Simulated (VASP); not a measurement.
# In2Bi (P6/mmm) in VASP: further runs, part 2 of 2

VASP 6.6.1. The steps go on from the part before.

## (5) Single point, LDA

This run uses another cell than the first one, of 30.08 Å³/atom.

Contents of INCAR:

```
PREC = Accurate ; ENCUT = 520
EDIFF = 1E-7 ; ISMEAR = 1
SIGMA = 0.1 ; LREAL = False
LASPH = True ; NELM = 60
ALGO = Normal ; ISIF = 2
LWAVE = False ; LCHARG = True
GGA = CA ; LELF = True
LVHAR = True ; NBANDS = 28
```

Contents of KPOINTS:

```
Automatic mesh
0
Gamma
  6 6 9
```

Contents of POSCAR:

```
In2Bi
1.0
    5.6123015200      0.0000000000      0.0000000000
   -2.8061507600      4.8603956900      0.0000000000
    0.0000000000      0.0000000000      3.3084050000
In Bi
2 1
Direct
    0.6666666667      0.3333333333      0.5000000000
    0.3333333333      0.6666666667      0.5000000000
    0.0000000000      0.0000000000      0.0000000000
```

Potentials or basis: VASP PAW LDA potentials, release 64 (In_d, Bi_d).

Launch:

```console
$ cat potpaw_LDA.64/In_d/POTCAR potpaw_LDA.64/Bi_d/POTCAR > POTCAR
$ mpirun -np 1 vasp_std > vasp.out
```

OUTCAR:

```text
PREC = Accurate
   ENCUT = 520
   EDIFF = 1E-7
   ISMEAR = 1
   LREAL = False
   LASPH = True
   NELM = 60
   ISIF = 2
   GGA = CA

 ion  position               nearest neighbor table
   1  0.667  0.333  0.500-   2 3.24   2 3.24   2 3.24   3 3.64   3 3.64   3 3.64   3 3.64   3 3.64
                             3 3.64
   2  0.333  0.667  0.500-   1 3.24   1 3.24   1 3.24   3 3.64   3 3.64   3 3.64   3 3.64   3 3.64
                             3 3.64
   3  0.000  0.000  0.000-   1 3.64   2 3.64   1 3.64   2 3.64   2 3.64   2 3.64   1 3.64   1 3.64
                             1 3.64   1 3.64   2 3.64   2 3.64
[... 944 lines left out ...]
  Direction    XX          YY          ZZ          XY          YZ          ZX
  --------------------------------------------------------------------------------------
  -------------------------------------------------------------------------------------
  Total       -2.4800259     -2.4800259     -1.5027404      0.0000000     -0.0000000      0.0000000
  in kB      -44.0286648    -44.0286648    -26.6786140      0.0000000     -0.0000000      0.0000000
  external PRESSURE =     -38.2453145 kB  Pullay stress =       0.0000000 kB

 VOLUME and BASIS-vectors are now :
 -----------------------------------------------------------------------------
  energy-cutoff  :      520.00
  volume of cell :       90.25
      direct lattice vectors                 reciprocal lattice vectors
     5.612301520  0.000000000  0.000000000     0.178180021  0.102872283  0.000000000
    -2.806150760  4.860395690  0.000000000     0.000000000  0.205744566  0.000000000
     0.000000000  0.000000000  3.308405000     0.000000000  0.000000000  0.302260455

 POSITION                                       TOTAL-FORCE (eV/Angst)
 -----------------------------------------------------------------------------------
      2.80615      1.62013      1.65420        -0.000000      0.000000      0.000000
     -0.00000      3.24026      1.65420         0.000000     -0.000000     -0.000000
      0.00000      0.00000      0.00000         0.000000      0.000000      0.000000
 -----------------------------------------------------------------------------------
    total drift:                               -0.000000      0.000000     -0.000000

  FREE ENERGIE OF THE ION-ELECTRON SYSTEM (eV)
  ---------------------------------------------------
  free  energy   TOTEN  =       -10.6803123637 eV

  energy  without entropy=      -10.6821588104  energy(sigma->0) =      -10.68092785
```

stdout:

```text
POSCAR found type information on POSCAR InBi
 POSCAR found :  2 types and       3 ions
 scaLAPACK will be used
 LDA part: xc-table for (Slater(with rela. corr.)+CA(PZ))
 , standard interpolation
 POSCAR, INCAR and KPOINTS ok, starting setup
 FFT: planning ... GRIDC
 FFT: planning ... GRID_SOFT
 FFT: planning ... GRID
 WAVECAR not read
 entering main loop
```

Run time: 59 s. Hardware: 1 thread of Oxide Virtual Turin-like, shared host; peak memory 0.19 GiB.

Results:

```
Free energy            : -10.6803 eV
Pressure               : -3.8 GPa
Band gap on the k mesh : zero (an odd number of electrons rules out a gap without spin polarisation)
```

Stress tensor (GPa, compression positive):
```
-4.40  0.00  0.00
 0.00 -4.40  0.00
 0.00  0.00 -2.67
```

Levels at points of the mesh, in eV from the Fermi level:
```csv
k point,band 18,band 19,band 20,band 21,band 22,band 23,band 24,band 25
"(0.00, 0.00, 0.00)",-3.07,-2.22,-2.22,-0.95,-0.95,3.58,7.63,8.01
"(0.50, 0.00, 0.00)",-5.08,-3.52,1.09,1.74,2.86,4.05,4.32,4.88
```

Caveat: the cell stands under tension; spin-orbit coupling is left out, which moves the levels of the heavy elements.

## (6) Single point, LDA

This run uses another cell than the first one, of 30.68 Å³/atom.

Contents of INCAR:

```
SYSTEM = In2Bi
PREC     = Accurate       ! precision mode
ENCUT    = 520            ! plane-wave cutoff, eV
EDIFF    = 1E-6           ! SCF threshold, eV
ISMEAR   = 1              ! smearing method
SIGMA    = 0.1            ! smearing width, eV
LREAL    = .FALSE.        ! projectors in reciprocal space
LASPH    = .TRUE.         ! aspherical terms in the spheres
NELM     = 80             ! most SCF steps
ALGO     = Normal         ! electronic algorithm
ISIF     = 2              ! what is computed and relaxed
LWAVE    = .FALSE.        ! write WAVECAR
LCHARG   = .FALSE.        ! write CHGCAR
NBANDS   = 28             ! bands
```

Contents of KPOINTS:

```
regular mesh
0
G
  6 6 9
  0 0 0
```

Contents of POSCAR:

```
In2Bi
1.0
    5.6494701629      0.0000000000      0.0000000000
   -2.8247350815      4.8925846790      0.0000000000
    0.0000000000      0.0000000000      3.3303156054
In Bi
2 1
Direct
    0.6666666667      0.3333333333      0.5000000000
    0.3333333333      0.6666666667      0.5000000000
    0.0000000000      0.0000000000      0.0000000000
```

Potentials or basis: VASP PAW LDA potentials, release 64 (In_d, Bi_d).

Launch:

```console
$ cat potpaw_LDA.64/In_d/POTCAR potpaw_LDA.64/Bi_d/POTCAR > POTCAR
$ mpirun -np 1 vasp_std > vasp.out
```

It took 44 s on 1 thread of Oxide Virtual Turin-like, shared host; peak memory 0.19 GiB.

The run converged. Its results:

```yaml
Free_energy: -10.6349 eV
Pressure: -4.4 GPa
Band_gap_on_the_k_mesh: zero (an odd number of electrons rules out a gap without spin polarisation)
```

Stress tensor (GPa, compression positive):
```
-4.89  0.00  0.00
 0.00 -4.89  0.00
 0.00  0.00 -3.29
```

Levels at points of the mesh, in eV from the Fermi level:
| k point | band 19 | band 20 | band 21 | band 22 | band 23 | band 24 |
| --- | --- | --- | --- | --- | --- | --- |
| (0.00, 0.00, 0.00) | -2.18 | -2.18 | -0.92 | -0.92 | 3.50 | 7.53 |
| (0.50, 0.00, 0.00) | -3.45 | 1.03 | 1.68 | 2.80 | 4.01 | 4.21 |

Caveat: the cell stands under tension; spin-orbit coupling is left out, which moves the levels of the heavy elements.

## (7) Overview

| cell | gap on the mesh (eV) | pressure (GPa) |
| --- | --- | --- |
| a = 5.498, b = 5.498, c = 3.241 Å, angles 90.0, 90.0, 120.0°, 3 atoms | none | -1.8 |
| a = 5.536, b = 5.536, c = 3.264 Å, angles 90.0, 90.0, 120.0°, 3 atoms | none | -2.5 |
| a = 5.575, b = 5.575, c = 3.286 Å, angles 90.0, 90.0, 120.0°, 3 atoms | none | -3.2 |
| a = 5.612, b = 5.612, c = 3.308 Å, angles 90.0, 90.0, 120.0°, 3 atoms | none | -3.8 |
| a = 5.649, b = 5.649, c = 3.330 Å, angles 90.0, 90.0, 120.0°, 3 atoms | none | -4.4 |

Alike in all rows: task single point; level LDA; potentials or basis VASP PAW LDA potentials, release 64 (In_d, Bi_d); no spin polarisation; k mesh 6 × 6 × 9; cutoff (eV) 520; smearing methfessel-paxton 0.1 eV.

Caveats: spin-orbit coupling is left out, which moves the levels of the heavy elements; the cell stands under tension (at least some runs).

Total energies depend on the potentials used, so only differences within one code and one set of settings carry meaning.
